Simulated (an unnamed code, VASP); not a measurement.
## RbIr in VASP and in the unnamed code

INCAR

```
  PREC = Accurate
  ENCUT = 600
  EDIFF = 1E-6
  ISMEAR = -1
  SIGMA = 0.05
  LREAL = F
  LASPH = T
  NELM = 150
  ALGO = Normal
  ISIF = 3
  LWAVE = F
  LCHARG = F
  ISPIN = 2
  MAGMOM = -4 0.5
  LORBIT = 11
  LMAXMIX = 4
  LDAU = T
  LDAUTYPE = 2
  LDAUL = -1 2
  LDAUU = 0 3
  LDAUJ = 0 0
  LDAUPRINT = 1
  GGA = PE
  IBRION = 2
  NSW = 40
  EDIFFG = -0.005
```

The input KPOINTS:

```
regular mesh
0
Gamma
  9 9 9
```

File POSCAR:

```
RbIr
1.0
    3.8079190921      0.0000000000      0.0000000000
    0.0000000000      3.8079190921      0.0000000000
    0.0000000000      0.0000000000      3.8079190921
Rb Ir
1 1
Direct
    0.0000000000      0.0000000000      0.0000000000
    0.5000000000      0.5000000000      0.5000000000
```

Input for the unnamed code:

```yaml
crystal:
  lattice:
    - [3.8079190921, 0.0, 0.0]
    - [0.0, 3.8079190921, 0.0]
    - [0.0, 0.0, 3.8079190921]
  atoms:
    - { symbol: Rb, position: [0.0, 0.0, 0.0], spin: -4.0 }
    - { symbol: Ir, position: [0.5, 0.5, 0.5], spin: 0.5 }
kpoints:
  mp_grid: { grid: [9, 9, 9] }
scf:
  occupations: { method: fermi_dirac, width: 0.05 }
hamiltonian:
  xc: pbe
  pseudopotentials:
    kind: all_electron
    lapw: { basis_error: 0.0005 }
    relativity: none
  hubbard: { sites: [{ species: Ir, l: d, u_eff: 3.0 }], double_counting: fll }
output:
  forces: true
  stress: true
  eigenvalues: true
relax:
  f_tol: 0.005
  max_steps: 20
  cell: {}
magnetization:
  spin_polarized: true
```

Alike in both runs: task relaxation of cell and atoms; functional PBE; k mesh 9 × 9 × 9; occupations fermi-dirac, width 0.05 eV; collinear spin; Hubbard terms Ir d U = 3.0 eV.

|  | VASP | unnamed code |
| --- | --- | --- |
| version | VASP 6.6.1 | unnamed code |
| potentials or method | VASP PAW PBE potentials, release 64 (Rb_sv, Ir), cutoff 600 eV | all-electron LAPW, non-relativistic |

VASP gave:

| Item | Value |
| --- | --- |
| gap on the k mesh at the Fermi level, each at its own relaxed structure (eV) | none |
| net moment per atom (μB) | 1.00 |
| size of the moment on the site where the two differ most (μB) | 1.91 |
| relaxed volume (Å³/atom) | 38.76 |
| relaxed length of the cell vector where the two differ most in proportion (Å) | 4.264 |

Problem. Estimate the unnamed code's values.

Solution. gap on the k mesh at the Fermi level, each at its own relaxed structure (eV): none; net moment per atom (μB): 0.18; size of the moment on the site where the two differ most (μB): 0.41; relaxed volume (Å³/atom): 27.78; relaxed length of the cell vector where the two differ most in proportion (Å): 3.816.

The net moments are unlike, so the other rows may belong to different states. Site moments also hang on the region over which each program counts them. The programs project onto different local orbitals, so the same U acts differently, and such runs can settle in different states. A gap of «none» marks a metal or a gap that the smearing closes. The unnamed code ran all-electron here, and VASP with PAW potentials. The unnamed code's warnings: end state compared, filled band counts differ across k points, given moment on shells.

Spin-orbit coupling is off throughout. Noted on VASP's run: the volume moved by over 15 %.

Time and hardware:

- unnamed code: 180 s of wall time on 1 thread of an Arm Neoverse V1, started by `dft run input.yaml --threads 1 --pin off --max-ram 2048MiB --backend cpu --events-out ev --progress --plain --runs-dir out`.

Each time is that of a single run on a shared host, so it is rough. The unnamed code's time covers its whole relaxation, of 5 steps. The unnamed code was a development build.
